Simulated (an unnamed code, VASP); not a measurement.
Two plane-wave programs on Sc2AlAs3

Contents of INCAR:

```
SYSTEM = Sc2AlAs3
PREC = Accurate
ENCUT = 520
EDIFF = 1E-6
ISMEAR = 0
SIGMA = 0.1
LREAL = .False.
LASPH = .True.
NELM = 150
ALGO = Normal
ISIF = 2
LWAVE = .False.
LCHARG = .False.
ISPIN = 2
MAGMOM = 1 1 0 0 0 0
LORBIT = 11
LMAXMIX = 4
GGA = PE
NBANDS = 33
```

File KPOINTS:

```
regular mesh
0
Gamma
  6 6 4
  0 0 0
```

POSCAR

```
Sc2AlAs3
1.0
    5.0510373441      0.0000000000      0.0000000000
   -2.5255186721      4.3743266555      0.0000000000
    0.0000000000      0.0000000000      5.4898084188
Sc Al As
2 1 3
Direct
    0.3333333333      0.6666666667      0.0000000000
    0.6666666667      0.3333333333      0.0000000000
    0.0000000000      0.0000000000      0.5000000000
    0.3333333333      0.6666666667      0.5000000000
    0.6666666667      0.3333333333      0.5000000000
    0.0000000000      0.0000000000      0.0000000000
```

Input for the unnamed code:

```yaml
crystal:
  lattice:
    - [5.0510373441, 0.0, 0.0]
    - [-2.5255186721, 4.3743266555, 0.0]
    - [0.0, 0.0, 5.4898084188]
  atoms:
    - { symbol: Sc, position: [0.3333333333, 0.6666666667, 0.0], spin: 1.0 }
    - { symbol: Sc, position: [0.6666666667, 0.3333333333, 0.0], spin: 1.0 }
    - { symbol: Al, position: [0.0, 0.0, 0.5] }
    - { symbol: As, position: [0.3333333333, 0.6666666667, 0.5] }
    - { symbol: As, position: [0.6666666667, 0.3333333333, 0.5] }
    - { symbol: As, position: [0.0, 0.0, 0.0] }
basis:
  ecutwfc: 420
kpoints:
  mp_grid: { grid: [6, 6, 4] }
hamiltonian:
  xc: pbe
scf:
  occupations: { method: gaussian, width: 0.1 }
  lower_state_search: "off"
output:
  forces: true
  stress: true
  eigenvalues: true
  populations: true
magnetization:
  spin_polarized: true
```

Alike in both runs: task single point; functional PBE; k mesh 6 × 6 × 4; occupations gaussian, width 0.1 eV; collinear spin.

|  | VASP | unnamed code |
| --- | --- | --- |
| version | VASP 6.6.1 | unnamed code |
| potentials or method | VASP PAW PBE potentials, release 64 (Sc_sv, Al, As) | scalar-relativistic, plane waves, PAW |
| plane-wave cutoff (eV) | 520 | 420 |
| valence electrons in the cell | 40 | 70 |

The unnamed code gave:

| Quantity | Value |
| --- | --- |
| gap on the k mesh at the Fermi level (eV) | none |
| pressure (GPa) | 0.4 |
| traceless stress, the component that is largest in VASP (GPa) | -0.10 |
| net moment per atom (μB) | 0.27 |
| size of the moment on the site where the two differ most (μB) | 0.49 |

Task: Which values does VASP return?

Result: gap on the k mesh at the Fermi level (eV): none; pressure (GPa): 0.6; traceless stress, the component that is largest in VASP (GPa): -0.06; net moment per atom (μB): 0.27; size of the moment on the site where the two differ most (μB): 0.57.

Site moments also hang on the region over which each program counts them. A gap of «none» marks a metal or a gap that the smearing closes. With one functional, cell and mesh, what is left measures potentials, basis and numerics. VASP's potentials hold 40 valence electrons a cell and the unnamed code's 70, so a difference there can come from the potentials and not from the codes.

How long it took:

- unnamed code: 18 s of wall time on 1 thread of an Intel Xeon Platinum 8488C (Sapphire Rapids), started by `dft run input.yaml --threads 1 --pin off --max-ram 2560MiB --backend cpu --events-out ev --progress --plain --runs-dir out`.

Each run was timed once on a shared host, so it is rough. A time includes anything else that the run computed. The unnamed code was a development build. These times show the scale of the cost.
